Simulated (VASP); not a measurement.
# Al3Cu (Pm-3m) in VASP: vibrations by perturbation theory with PBEsol

Aim: the vibrations by perturbation theory of Al3Cu with PBEsol.

Program: VASP 6.6.1. These are calculated values, not measurements. Logs are shortened: lines on timing, memory, paths and dates and some standing lists are left out, and cuts for length are marked.

## Step 1: The cell of the first run

Symmetry: Pm-3m, No. 221, cubic system. The conventional cell has a = 3.924 Å, b = 3.924 Å, c = 3.924 Å, α = 90.00°, β = 90.00°, γ = 90.00°. Within 3.7 Å of Al (site symmetry 4/mmm) lie 8 Al at 2.77 Å and 4 Cu at 2.77 Å. Within 3.7 Å of Cu (site symmetry m-3m) lie 12 Al at 2.77 Å.

## Step 2: Vibrations by perturbation theory, PBEsol

The input, INCAR:

```
SYSTEM = Al3Cu
PREC     = Accurate       ! precision mode
ENCUT    = 600            ! plane-wave cutoff, eV
EDIFF    = 1E-8           ! SCF threshold, eV
ISMEAR   = 1              ! smearing method
SIGMA    = 0.1            ! smearing width, eV
LREAL    = .False.        ! projectors in reciprocal space
LASPH    = .True.         ! aspherical terms in the spheres
NELM     = 120            ! most SCF steps
ALGO     = Normal         ! electronic algorithm
ISIF     = 2              ! what is computed and relaxed
LWAVE    = .False.        ! write WAVECAR
LCHARG   = .True.         ! write CHGCAR
GGA      = PS             ! functional
NBANDS   = 18             ! bands
IBRION   = 8              ! ionic algorithm
NSW      = 1              ! ionic steps
GGA_COMPAT= .False.
```

The input, KPOINTS:

```
Automatic mesh
0
Gamma
  8 8 8
  0 0 0
```

The input, POSCAR:

```
Al3Cu
1.0
    3.9241510000      0.0000000000      0.0000000000
    0.0000000000      3.9241510000      0.0000000000
    0.0000000000      0.0000000000      3.9241510000
Al Cu
3 1
Direct
    0.0000000000      0.5000000000      0.5000000000
    0.5000000000      0.0000000000      0.5000000000
    0.5000000000      0.5000000000      0.0000000000
    0.0000000000      0.0000000000      0.0000000000
```

Potentials or basis: VASP PAW PBE potentials, release 64 (Al, Cu).

Started as:

```sh
$ cat potpaw_PBE.64/Al/POTCAR potpaw_PBE.64/Cu/POTCAR > POTCAR
$ mpirun -np 1 vasp_std > vasp.out
```

OUTCAR:

```text
SYSTEM = Al3Cu
   PREC = Accurate
   ENCUT = 600
   EDIFF = 1E-8
   ISMEAR = 1
   LREAL = .False.
   LASPH = .True.
   NELM = 120
   ISIF = 2
   GGA = PS
   IBRION = 8
   NSW = 1

 ion  position               nearest neighbor table
   1  0.000  0.500  0.500-   2 2.77   3 2.77   4 2.77   3 2.77   4 2.77   2 2.77   4 2.77   4 2.77
                             2 2.77   3 2.77   3 2.77   2 2.77
   2  0.500  0.000  0.500-   1 2.77   3 2.77   4 2.77   3 2.77   4 2.77   1 2.77   3 2.77   3 2.77
                             1 2.77   4 2.77   4 2.77   1 2.77
   3  0.500  0.500  0.000-   1 2.77   2 2.77   4 2.77   1 2.77   2 2.77   2 2.77   4 2.77   2 2.77
                             1 2.77   4 2.77   1 2.77   4 2.77
   4  0.000  0.000  0.000-   1 2.77   2 2.77   3 2.77   1 2.77   2 2.77   1 2.77   3 2.77   1 2.77
                             2 2.77   3 2.77   2 2.77   3 2.77

  LATTYP: Found a simple cubic cell.
 ALAT       =     3.9241510000

  Lattice vectors:

 A1 = (   3.9241510000,   0.0000000000,   0.0000000000)
 A2 = (   0.0000000000,   3.9241510000,   0.0000000000)
 A3 = (   0.0000000000,   0.0000000000,   3.9241510000)

Analysis of symmetry for initial positions (statically):
=====================================================================
 Subroutine PRICEL returns:
 Original cell was already a primitive cell.

 Routine SETGRP: Setting up the symmetry group for a
 simple cubic supercell.

 Subroutine GETGRP returns: Found 48 space group operations
 (whereof 48 operations were pure point group operations)
 out of a pool of 48 trial point group operations.

The static configuration has the point symmetry O_h .

Analysis of symmetry for dynamics (positions and initial velocities):
=====================================================================
 Subroutine PRICEL returns:
 Original cell was already a primitive cell.

 Routine SETGRP: Setting up the symmetry group for a
 simple cubic supercell.

 Subroutine GETGRP returns: Found 48 space group operations
 (whereof 48 operations were pure point group operations)
 out of a pool of 48 trial point group operations.

The dynamic configuration has the point symmetry O_h .

 Subroutine INISYM returns: Found 48 space group operations
 (whereof 48 operations are pure point group operations),
 and found     1 'primitive' translations

----------------------------------------------------------------------------------------

                                     Primitive cell

  volume of cell :      60.4278

  direct lattice vectors                    reciprocal lattice vectors
     3.924151000  0.000000000  0.000000000     0.254832192  0.000000000  0.000000000
     0.000000000  3.924151000  0.000000000     0.000000000  0.254832192  0.000000000
     0.000000000  0.000000000  3.924151000     0.000000000  0.000000000  0.254832192

  length of vectors
     3.924151000  3.924151000  3.924151000     0.254832192  0.254832192  0.254832192

  position of ions in fractional coordinates (direct lattice)
     0.000000000  0.500000000  0.500000000
     0.500000000  0.000000000  0.500000000
     0.500000000  0.500000000  0.000000000
     0.000000000  0.000000000  0.000000000

  ion indices of the primitive-cell ions
   primitive index   ion index
[... 122 lines left out ...]
  ---------------------------------------------------
  free energy    TOTEN  =       -16.70142454 eV

  energy without entropy =      -16.70282579  energy(sigma->0) =      -16.70189162

 E-fermi :   8.1422     XC(G=0): -10.8304

 val. band max:        8.1055231568   @ k =   0.3750   0.3750   0.2500
 cond. band min:       8.1528127019   @ k =   0.5000   0.5000   0.2500
 fundamental gap:      0.0472895451
 Fermi energy:         8.1422311288

 k-point     1 :       0.0000    0.0000    0.0000
  band No.  band energies     occupation
      1      -2.9607      2.00000
      2       3.8983      2.00000
      3       3.8983      2.00000
      4       4.6141      2.00000
      5       4.6141      2.00000
      6       4.6141      2.00000
[... 481 lines left out ...]
      5       4.3387      2.00000
      6       4.3797      2.00000
[... 10 lines left out ...]
     17      15.9769      0.00000
     18      16.5411      0.00000

 [... further k-points ...]

------------------------ aborting loop because EDIFF is reached ----------------------------------------

  FORCE on cell =-STRESS in cart. coord.  units (eV):
  Direction    XX          YY          ZZ          XY          YZ          ZX
  --------------------------------------------------------------------------------------
  -------------------------------------------------------------------------------------
  Total       -0.7756721     -0.7756721     -0.7756721     -0.0000000     -0.0000000      0.0000000
  in kB      -20.5660844    -20.5660844    -20.5660844     -0.0000000     -0.0000000      0.0000000
  external PRESSURE =     -20.5660844 kB  Pullay stress =       0.0000000 kB

 VOLUME and BASIS-vectors are now :
 -----------------------------------------------------------------------------
  energy-cutoff  :      600.00
  volume of cell :       60.43
      direct lattice vectors                 reciprocal lattice vectors
     3.924151000  0.000000000  0.000000000     0.254832192  0.000000000  0.000000000
     0.000000000  3.924151000  0.000000000     0.000000000  0.254832192  0.000000000
     0.000000000  0.000000000  3.924151000     0.000000000  0.000000000  0.254832192

 POSITION                                       TOTAL-FORCE (eV/Angst)
 -----------------------------------------------------------------------------------
      0.00000      1.96208      1.96208         0.000000      0.000000      0.000000
      1.96208      0.00000      1.96208         0.000000      0.000000      0.000000
      1.96208      1.96208      0.00000         0.000000      0.000000      0.000000
      0.00000      0.00000      0.00000         0.000000      0.000000      0.000000
 -----------------------------------------------------------------------------------
    total drift:                                0.000000      0.000000      0.000000

  FREE ENERGIE OF THE ION-ELECTRON SYSTEM (eV)
  ---------------------------------------------------
  free  energy   TOTEN  =       -16.7014245401 eV

  energy  without entropy=      -16.7028257883  energy(sigma->0) =      -16.70189162

[... ionic steps 2 to 12 ...]

--------------------------------------- Ionic step       13  -------------------------------------------

 Free energy of the ion-electron system (eV)
  ---------------------------------------------------
  ---------------------------------------------------
  free energy    TOTEN  =        -0.24285227 eV

  energy without entropy =       -0.24285226

------------------------ aborting loop because EDIFF is reached ----------------------------------------

 INTERNAL STRAIN TENSOR  FOR ION    4  DIRECTION 1   (eV/Angst):
 -----------------------------------------------------------------------------
     0.05030  0.00000  0.00000
    -0.00000  0.01392 -0.00000
     0.00000 -0.00000  0.01392

 INTERNAL STRAIN TENSOR FOR ION    4 for displacements in x,y,z  (eV/Angst):
          X           Y           Z          XY          YZ          ZX
  --------------------------------------------------------------------------------
  x     0.00000     0.00000     0.00000     0.00000     0.00000     0.00000
  y     0.00000     0.00000     0.00000     0.00000     0.00000     0.00000
  z     0.00000     0.00000     0.00000     0.00000     0.00000     0.00000

 SECOND DERIVATIVES (NOT SYMMETRIZED)
 ------------------------------------
               1X          1Y          1Z          2X          2Y          2Z          3X          3Y          3Z          4X          4Y          4Z
  1X    -6.787263    0.000000   -0.000000    3.516917    0.000000   -0.000000    3.516917    0.000000   -0.000000   -0.246570    0.000000   -0.000000
  1Y     0.000000   -4.369933    0.000000    0.000000    3.523490    0.000000    0.000000   -0.087346    0.000000    0.000000    0.933789    0.000000
  1Z     0.000000    0.000000   -4.369933    0.000000    0.000000   -0.087346    0.000000    0.000000    3.523490    0.000000    0.000000    0.933789
  2X     3.523490    0.000000    0.000000   -4.369933    0.000000    0.000000   -0.087346    0.000000    0.000000    0.933789    0.000000    0.000000
  2Y     0.000000    3.516917    0.000000    0.000000   -6.787263    0.000000    0.000000    3.516917   -0.000000    0.000000   -0.246570   -0.000000
  2Z     0.000000    0.000000   -0.087346    0.000000    0.000000   -4.369933    0.000000    0.000000    3.523490    0.000000    0.000000    0.933789
  3X     3.523490    0.000000    0.000000   -0.087346    0.000000    0.000000   -4.369933    0.000000    0.000000    0.933789    0.000000    0.000000
  3Y     0.000000   -0.087346    0.000000    0.000000    3.523490    0.000000    0.000000   -4.369933    0.000000    0.000000    0.933789    0.000000
  3Z     0.000000    0.000000    3.516917    0.000000    0.000000    3.516917   -0.000000   -0.000000   -6.787263    0.000000    0.000000   -0.246570
  4X    -0.250459    0.000000   -0.000000    0.941377    0.000000    0.000000    0.941377    0.000000    0.000000   -1.632296   -0.000000   -0.000000
  4Y     0.000000    0.941377   -0.000000   -0.000000   -0.250459    0.000000    0.000000    0.941377    0.000000   -0.000000   -1.632296   -0.000000
  4Z     0.000000    0.000000    0.941377    0.000000    0.000000    0.941377   -0.000000   -0.000000   -0.250459   -0.000000    0.000000   -1.632296

 Eigenvectors and eigenvalues of the dynamical matrix
 ----------------------------------------------------

   1 f  =    9.881184 THz    62.085311 2PiTHz  329.600825 cm-1    40.865276 meV
             X         Y         Z           dx          dy          dz
      0.000000  1.962076  1.962076     0.664762   -0.230040   -0.000000
      1.962076  0.000000  1.962076    -0.375602    0.407138    0.000000
      1.962076  1.962076  0.000000    -0.375602   -0.230040   -0.000000
      0.000000  0.000000  0.000000     0.056176    0.034405   -0.000000
[... 71 lines left out ...]
  12 f/i=    0.006378 THz     0.040071 2PiTHz    0.212733 cm-1     0.026376 meV
             X         Y         Z           dx          dy          dz
      0.000000  1.962076  1.962076     0.238832    0.068588    0.354421
      1.962076  0.000000  1.962076     0.238639    0.068643    0.354421
      1.962076  1.962076  0.000000     0.238639    0.068588    0.354709
      0.000000  0.000000  0.000000     0.364917    0.104882    0.541968

--------------------------------------------------------------------------------------------------------

 ELASTIC MODULI CONTR FROM IONIC RELAXATION (kBar)
 Direction    XX          YY          ZZ          XY          YZ          ZX
 --------------------------------------------------------------------------------
 XX           0.0000      0.0000      0.0000      0.0000      0.0000      0.0000
 YY           0.0000      0.0000      0.0000      0.0000      0.0000      0.0000
 ZZ           0.0000      0.0000      0.0000      0.0000      0.0000      0.0000
 XY           0.0000      0.0000      0.0000      0.0000      0.0000      0.0000
 YZ           0.0000      0.0000      0.0000      0.0000      0.0000      0.0000
 ZX           0.0000      0.0000      0.0000      0.0000      0.0000      0.0000
 --------------------------------------------------------------------------------
```

Run time: 10 min. Hardware: 1 thread of Oxide Virtual Turin-like, shared host; peak memory 0.43 GiB.

Results:

```yaml
Highest_phonon_frequency_at_Γ: 330 cm⁻¹
```

Phonon frequencies in cm⁻¹ (negative: imaginary):
```tsv
q point	frequencies
(0.000, 0.000, 0.000)	0 0 0 108 108 108 208 208 208 330 330 330
```

Caveat: the cell stands under pressure or tension, which shifts response properties; the PAW data sets were made with another functional, which shifts forces and pressure a little.
